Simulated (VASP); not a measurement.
Runs of VASP 6.6.1 on ScAl3. The structure is that of space group Pm-3m (No. 221), or close to it. The cells are those of the table. 

| task | level | cell | cutoff (eV) | gap on the mesh (eV) | pressure (GPa) | relaxed volume (Å³/atom) |
| --- | --- | --- | --- | --- | --- | --- |
| relaxation of cell and atoms | r2SCAN+D4 | relaxed from a = 4.088 Å, 4 atoms | 550 | none | 0.0 | (a) |
| relaxation of cell and atoms | RPBE | relaxed from a = 4.088 Å, 4 atoms | 500 | none | 0.0 | 17.70 |
| single point | revPBE+D3(BJ) | a = 4.023 Å, 4 atoms | 500 | none | -0.1 | - |
| relaxation of cell and atoms | revPBE+D3(BJ) | relaxed from a = 4.088 Å, 4 atoms | 500 | none | 0.0 | 16.27 |
| single point | r2SCAN+D4 | a = 4.072 Å, 4 atoms | 550 | none | 0.0 | - |
| single point | RPBE | a = 4.138 Å, 4 atoms | 500 | none | -0.1 | - |

Alike in all rows: potentials or basis VASP PAW PBE potentials, release 64 (Sc_sv, Al); no spin polarisation; k mesh 7 × 7 × 7; smearing fermi-dirac 0.1 eV.

Task: Fill in the values left out.

Result: (a) 16.87.

Caveats: the PAW data sets were made with another functional, which shifts forces and pressure a little.

A gap of «none» marks levels without a gap at the run's occupations.

Timing: 6 timed runs behind this (inputs of 4 atoms) needed 10 s to 2.6 min of wall time each (median 63 s), on one MPI rank of Intel Xeon (Emerald Rapids) or Intel Xeon 8481C. Among them: revPBE+D3(BJ) single point, 10 s; r2SCAN+D4 cell relaxation, 2.6 min. The times give a sense of scale, and aren't a controlled comparison. The hosts were shared with other jobs, which can slow a run.
